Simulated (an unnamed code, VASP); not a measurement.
# Si2Mo: VASP beside the unnamed code

Contents of INCAR:

```
SYSTEM = Si2Mo
  PREC = Accurate
  ENCUT = 520
  EDIFF = 1E-6
  ISMEAR = 0
  SIGMA = 0.15
  LREAL = .FALSE.
  LASPH = .TRUE.
  NELM = 60
  ALGO = Normal
  ISIF = 2
  LWAVE = .FALSE.
  LCHARG = .FALSE.
  GGA = PS
  NBANDS = 18
```

The input KPOINTS:

```
Automatic mesh
0
G
  18 18 18
  0 0 0
```

POSCAR

```
Si2Mo
1.0
   -1.6217612032      1.6217612032      3.9762212465
    1.6217612032     -1.6217612032      3.9762212465
    1.6217612032      1.6217612032     -3.9762212465
Si Mo
2 1
Direct
    0.3350567058      0.2964389858     -0.0386177200
    0.6649432942      0.6263255742     -0.0386177200
    0.0000000000      0.0226071634      0.0226071634
```

Input for the unnamed code:

```yaml
crystal:
  lattice:
    - [-1.6217612032, 1.6217612032, 3.9762212465]
    - [1.6217612032, -1.6217612032, 3.9762212465]
    - [1.6217612032, 1.6217612032, -3.9762212465]
  atoms:
    - { symbol: Si, position: [0.3350567058, 0.2964389858, -0.03861772] }
    - { symbol: Si, position: [0.6649432942, 0.6263255742, -0.03861772] }
    - { symbol: Mo, position: [0.0, 0.0226071634, 0.0226071634] }
basis:
  ecutwfc: 420
kpoints:
  mp_grid: { grid: [18, 18, 18] }
hamiltonian:
  xc: pbesol
  pseudopotentials: { kind: paw, paw: { folder: soft_1 } }
scf:
  occupations: { method: gaussian, width: 0.15 }
output:
  forces: true
  stress: true
  eigenvalues: true
```

Change from the starting cell: mode 4 frozen in at -0.123 Å, equal normal strain along x, y and z +0.0167.

Alike in both runs: task single point; functional PBEsol; k mesh 18 × 18 × 18; occupations gaussian, width 0.15 eV; no spin polarisation.

|  | VASP | unnamed code |
| --- | --- | --- |
| version | VASP 6.6.1 | unnamed code |
| potentials or method | VASP PAW PBE potentials, release 64 (Si, Mo_sv) | scalar-relativistic, plane waves, PAW |
| plane-wave cutoff (eV) | 520 | 420 |
| valence electrons in the cell | 22 | 22 |

```tsv
	VASP	unnamed code	unnamed code less VASP
gap on the k mesh at the Fermi level (eV)	none	none	-
pressure (GPa)	-7.1	-7.4	-0.30
traceless stress, the component that is largest in VASP (GPa)	1.58	1.57	-0.014
rms of the force components (eV/Å)	0.667	0.661	-0.0062
```

VASP's potentials were made for PBE, not for PBEsol, and the unnamed code warns of the same on its side. Atom by atom the forces differ by 0.007 eV/Å (rms over components). A gap of «none» marks a metal or a gap that the smearing closes.

Cost of the runs:

|  | VASP | unnamed code |
| --- | --- | --- |
| wall time | not given | 32 s |
| run on | 1 core | 2 threads |
| processor | Intel Xeon Platinum 8488C (Sapphire Rapids) | Arm Neoverse V1 |
| launch command | `mpirun -np 1 vasp_std > vasp.out` | `dft run input.yaml --threads 2 --pin off --max-ram 4096MiB --backend cpu --events-out ev --progress --plain --runs-dir out` |

Each time is that of a single run on a shared host, so it is rough. A run may also have computed things that aren't shown. The unnamed code was a development build. These times show the scale of the cost.
